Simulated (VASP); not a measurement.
# BN (P6_3mc) in VASP: further runs, part 2 of 2

VASP 6.6.1.

## (5) Relaxation of cell and atoms, LDA

This run uses another cell than the first one, of 5.93 Å³/atom.

INCAR

```
SYSTEM = BN
  PREC = Accurate
  ENCUT = 600
  EDIFF = 1E-7
  ISMEAR = 0
  SIGMA = 0.1
  LREAL = .False.
  LASPH = .True.
  NELM = 120
  ALGO = Normal
  ISIF = 3
  LWAVE = .False.
  LCHARG = .False.
  GGA = CA
  IBRION = 2
  NSW = 100
  EDIFFG = -0.05
  GGA_COMPAT = .False.
  NELMIN = 4
```

KPOINTS

```
Automatic mesh
0
Gamma
  9 9 6
  0 0 0
```

POSCAR

```
BN
1.0
    2.5500000000      0.0000000000      0.0000000000
   -1.2750000000      2.2083647797      0.0000000000
    0.0000000000      0.0000000000      4.2100000000
B N
2 2
Direct
    0.3333333333      0.6666666667      0.0000000000
    0.6666666667      0.3333333333      0.5000000000
    0.3333333333      0.6666666667      0.3740000000
    0.6666666667      0.3333333333      0.8740000000
```

Potentials or basis: VASP PAW LDA potentials, release 64 (B, N).

Launch:

```console
$ cat potpaw_LDA.64/B/POTCAR potpaw_LDA.64/N/POTCAR > POTCAR
$ mpirun -np 1 vasp_std > vasp.out
```

OUTCAR:

```text
SYSTEM = BN
   PREC = Accurate
   ENCUT = 600
   EDIFF = 1E-7
   ISMEAR = 0
   LREAL = .False.
   LASPH = .True.
   NELM = 120
   ISIF = 3
   GGA = CA
   IBRION = 2
   NSW = 100
   EDIFFG = -0.05
   NELMIN = 4

 ion  position               nearest neighbor table
   1  0.333  0.667  0.000-   4 1.56   4 1.56   4 1.56   3 1.57
   2  0.667  0.333  0.500-   3 1.56   3 1.56   3 1.56   4 1.57
   3  0.333  0.667  0.374-   2 1.56   2 1.56   2 1.56   1 1.57
   4  0.667  0.333  0.874-   1 1.56   1 1.56   1 1.56   2 1.57

  LATTYP: Found a hexagonal cell.
 ALAT       =     2.5500000000
 C/A-ratio  =     1.6509803922

  Lattice vectors:

 A1 = (   2.5500000000,   0.0000000000,   0.0000000000)
 A2 = (  -1.2750000000,   2.2083647797,   0.0000000000)
 A3 = (   0.0000000000,   0.0000000000,   4.2100000000)

Analysis of symmetry for initial positions (statically):
=====================================================================
 Subroutine PRICEL returns:
 Original cell was already a primitive cell.

 Routine SETGRP: Setting up the symmetry group for a
 hexagonal supercell.

 Subroutine GETGRP returns: Found 12 space group operations
 (whereof  6 operations were pure point group operations)
 out of a pool of 24 trial point group operations.

The static configuration has the point symmetry C_3v.
 The point group associated with its full space group is C_6v.

[... 242 lines left out ...]
 number of electron      16.0000002 magnetization

 Free energy of the ion-electron system (eV)
  ---------------------------------------------------
  ext. energy  EPLUGINS =         0.00000000
  ---------------------------------------------------
  free energy    TOTEN  =       -38.76238172 eV

  energy without entropy =      -38.76238172  energy(sigma->0) =      -38.76238172

 E-fermi :   8.3066     XC(G=0): -13.2123

 val. band max:        7.8525588119   @ k =   0.0000   0.0000   0.0000
 cond. band min:      12.7800199324   @ k =   0.3333   0.3333   0.0000
 fundamental gap:      4.9274611205
 Fermi energy:         8.3066385047

 k-point     1 :       0.0000    0.0000    0.0000
  band No.  band energies     occupation
      1     -12.6714      2.00000
      2      -8.3387      2.00000
      3      -3.3208      2.00000
      4       5.6678      2.00000
      5       5.6678      2.00000
      6       7.5770      2.00000
      7       7.8526      2.00000
      8       7.8526      2.00000
      9      16.1894      0.00000
     10      16.1894      0.00000
     11      16.4785      0.00000
     12      17.7533      0.00000
[... 331 lines left out ...]
 k-point    24 :       0.3333    0.3333    0.1667
  band No.  band energies     occupation
      1      -7.1085      2.00000
      2      -7.1085      2.00000
      3      -1.5257      2.00000
      4      -0.0406      2.00000
      5      -0.0406      2.00000
      6       1.8083      2.00000
      7       3.1169      2.00000
      8       3.1169      2.00000
      9      13.5437      0.00000
     10      19.9408      0.00000
     11      19.9408      0.00000
     12      21.3764      0.00000

 [... further k-points ...]

------------------------ aborting loop because EDIFF is reached ----------------------------------------

  FORCE on cell =-STRESS in cart. coord.  units (eV):
  Direction    XX          YY          ZZ          XY          YZ          ZX
  --------------------------------------------------------------------------------------
  -------------------------------------------------------------------------------------
  Total       -0.0352216     -0.0352216      0.0309428      0.0000000      0.0000000      0.0000000
  in kB       -2.4466495     -2.4466495      2.1494231      0.0000000      0.0000000      0.0000000
  external PRESSURE =      -0.9146253 kB  Pullay stress =       0.0000000 kB
[... 19 lines left out ...]
  FREE ENERGIE OF THE ION-ELECTRON SYSTEM (eV)
  ---------------------------------------------------
  free  energy   TOTEN  =       -38.7623817233 eV

  energy  without entropy=      -38.7623817233  energy(sigma->0) =      -38.76238172

 reached required accuracy - stopping structural energy minimisation
```

CONTCAR:

```text
BN
   1.00000000000000
     2.5252783153204481    0.0000000000000000    0.0000000000000000
    -1.2626391576602241    2.1869551727417149    0.0000000000000000
    -0.0000000000000000    0.0000000000000000    4.1763655828358095
  B               N
     2     2
Direct
     0.3333333332999970    0.6666666667000030    0.9996658106361778
     0.6666666667000030    0.3333333332999970    0.4996658106361778
     0.3333333332999970    0.6666666667000030    0.3743341893638246
     0.6666666667000030    0.3333333332999970    0.8743341893638246

  0.00000000E+00  0.00000000E+00  0.00000000E+00
  0.00000000E+00  0.00000000E+00  0.00000000E+00
  0.00000000E+00  0.00000000E+00  0.00000000E+00
  0.00000000E+00  0.00000000E+00  0.00000000E+00
```

It took 26 s on 1 thread of Intel Xeon 8481C, shared host; peak memory 0.13 GiB.

What came out:

```
Free energy                           : -38.7624 eV
Relaxed volume                        : 5.77 Å³/atom
Relaxed cell                          : a = 2.525 Å, b = 2.525 Å, c = 4.176 Å, α = 90.00°, β = 90.00°, γ = 120.00°
Space group after relaxing (to 0.1 Å) : P6_3mc (No. 186)
Energy gained by relaxing             : 5.6 meV/atom
Ionic steps                           : 3
Pressure after relaxing               : -0.1 GPa
Largest force after relaxing          : 0.027 eV/Å
Band gap on the k mesh                : 4.93 eV (least direct gap 8.27 eV)
```

Forces on the atoms (eV/Å):
```
B    0.000  0.000  0.027
B    0.000  0.000  0.027
N    0.000  0.000 -0.027
N    0.000  0.000 -0.027
```

Step by step:
| step | energy change (eV) | largest force (eV/Å) | pressure (GPa) | volume (Å³) |
| --- | --- | --- | --- | --- |
| 1 | 0.0000 | 0.0616 | -10.61 | 23.71 |
| 2 | 0.0042 | 0.1388 | 12.61 | 22.39 |
| 3 | -0.0222 | 0.0266 | -0.09 | 23.06 |

Final structure:
```yaml
crystal:
  lattice:
    - [2.52528, 0.00000, 0.00000]
    - [-1.26264, 2.18696, 0.00000]
    - [0.00000, 0.00000, 4.17637]
  atoms:
    - { symbol: B, position: [0.33333, 0.66667, 0.99967] }
    - { symbol: B, position: [0.66667, 0.33333, 0.49967] }
    - { symbol: N, position: [0.33333, 0.66667, 0.37433] }
    - { symbol: N, position: [0.66667, 0.33333, 0.87433] }
```

Levels at points of the mesh, in eV from the valence-band top:
| k point | band 4 | band 5 | band 6 | band 7 | band 8 | band 9 | band 10 | band 11 | band 12 |
| --- | --- | --- | --- | --- | --- | --- | --- | --- | --- |
| (0.00, 0.00, 0.00) | -2.18 | -2.18 | -0.28 | 0.00 | 0.00 | 8.34 | 8.34 | 8.63 | 9.90 |
| (0.00, 0.00, 0.50) | -5.79 | -1.21 | -1.21 | -1.21 | -1.21 | 9.68 | 9.68 | 9.93 | 9.93 |

Caveat: the relaxation stopped at a loose force limit of 0.05 eV/Å, so its end isn't a converged minimum.

## (6) Overview

| task | cell | k mesh | smearing | gap on the mesh (eV) | pressure (GPa) | relaxed volume (Å³/atom) | largest force (eV/Å) |
| --- | --- | --- | --- | --- | --- | --- | --- |
| single point | a = 2.523, b = 2.523, c = 4.175 Å, angles 90.0, 90.0, 120.0°, 4 atoms, atomic positions A | 9 × 9 × 6 | gaussian 0.1 eV | 4.90 | 0.7 | - | 0.01 |
| relaxation of cell and atoms | relaxed from a = 2.523, b = 2.523, c = 4.175 Å, angles 90.0, 90.0, 120.0°, 4 atoms, atomic positions A | 12 × 12 × 6 | gaussian 0.02 eV | 4.91 | 0.0 | 5.77 | - |
| single point | a = 2.550, b = 2.550, c = 4.210 Å, angles 90.0, 90.0, 120.0°, 4 atoms, atomic positions B | 9 × 9 × 4 | gaussian 0.1 eV | 4.93 | -10.6 | - | 0.06 |
| relaxation of cell and atoms | relaxed from a = 2.550, b = 2.550, c = 4.210 Å, angles 90.0, 90.0, 120.0°, 4 atoms, atomic positions B | 9 × 9 × 6 | gaussian 0.1 eV | 4.93 | -0.1 | 5.77 | 0.03 |

Alike in all rows: level LDA; potentials or basis VASP PAW LDA potentials, release 64 (B, N); no spin polarisation; cutoff (eV) 600.

Caveats: the cell stands under tension (at least some runs); the relaxation stopped at a loose force limit of 0.05 eV/Å, so its end isn't a converged minimum (at least some runs).

Absolute energies hang on the potentials; compare differences alone.
